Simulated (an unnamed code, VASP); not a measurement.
## GaSb: VASP beside the unnamed code

INCAR

```
SYSTEM = GaSb
PREC = Accurate ; ENCUT = 400
EDIFF = 1E-6 ; ISMEAR = 0
SIGMA = 0.01 ; LREAL = .FALSE.
LASPH = .TRUE. ; NELM = 120
ALGO = Normal ; ISIF = 2
LWAVE = .FALSE. ; LCHARG = .TRUE.
LDIPOL = .TRUE. ; IDIPOL = 3
DIPOL = 0.5 0.5 0.500 ; GGA = PE
IVDW = 12 ; LELF = .TRUE.
LVHAR = .TRUE. ; LVACPOTAV = .TRUE.
NBANDS = 16 ; GGA_COMPAT = .FALSE.
NELMDL = -8
```

File KPOINTS:

```
regular mesh
0
G
  9 9 1
  0 0 0
```

File POSCAR:

```
GaSb
1.0
    4.2740000000      0.0000000000      0.0000000000
   -2.1370000000      3.7013925758      0.0000000000
    0.0000000000      0.0000000000     28.0000000000
Ga Sb
1 1
Direct
    0.3333333333      0.6666666667      0.5080892857
    0.6666666667      0.3333333333      0.4919107143
```

Input for the unnamed code:

```yaml
crystal:
  lattice:
    - [4.274, 0.0, 0.0]
    - [-2.137, 3.7013925758, 0.0]
    - [0.0, 0.0, 28.0]
  atoms:
    - { symbol: Ga, position: [0.3333333333, 0.6666666667, 0.5080892857] }
    - { symbol: Sb, position: [0.6666666667, 0.3333333333, 0.4919107143] }
  periodic: [true, true, false]
basis:
  ecutwfc: 420
kpoints:
  mp_grid: { grid: [9, 9, 1] }
hamiltonian:
  xc: pbe
  dispersion: d3bj
scf:
  occupations: { method: gaussian, width: 0.01 }
output:
  forces: true
  stress: true
  eigenvalues: true
```

Alike in both runs: task single point; functional PBE; dispersion D3(BJ); k mesh 9 × 9 × 1; occupations gaussian, width 0.01 eV; no spin polarisation.

```csv
,VASP,unnamed code
version,VASP 6.6.1,unnamed code
potentials or method,"VASP PAW PBE potentials, release 64 (Ga_d, Sb), cutoff 400 eV","scalar-relativistic, plane waves, PAW"
valence electrons in the cell,18,28
```

```tsv
	VASP	unnamed code	unnamed code less VASP
gap on the k mesh at the Fermi level (eV)	0.66	0.68	+0.021
least direct gap on the mesh (eV)	1.04	1.05	+0.011
rms of the force components (eV/Å)	0.314	0.313	-0.0004
```

Atom by atom the forces differ by 0.000 eV/Å (rms over components). VASP's potentials hold 18 valence electrons a cell and the unnamed code's 28, so a difference there can come from the potentials and not from the codes.

Spin-orbit coupling is off throughout.

Cost of the runs:

|  | VASP | unnamed code |
| --- | --- | --- |
| wall time | not given | 12 s |
| run on | 1 core | 1 thread |
| processor | Intel Xeon 8259CL | Arm Neoverse V1 |
| launch command | `mpirun -np 1 vasp_std > vasp.out` | `dft run input.yaml --threads 1 --pin off --max-ram 3072MiB --backend cpu --events-out ev --progress --plain --runs-dir out` |

Each time is that of a single run on a shared host, so it is rough. A time includes anything else that the run computed. The unnamed code was a development build.
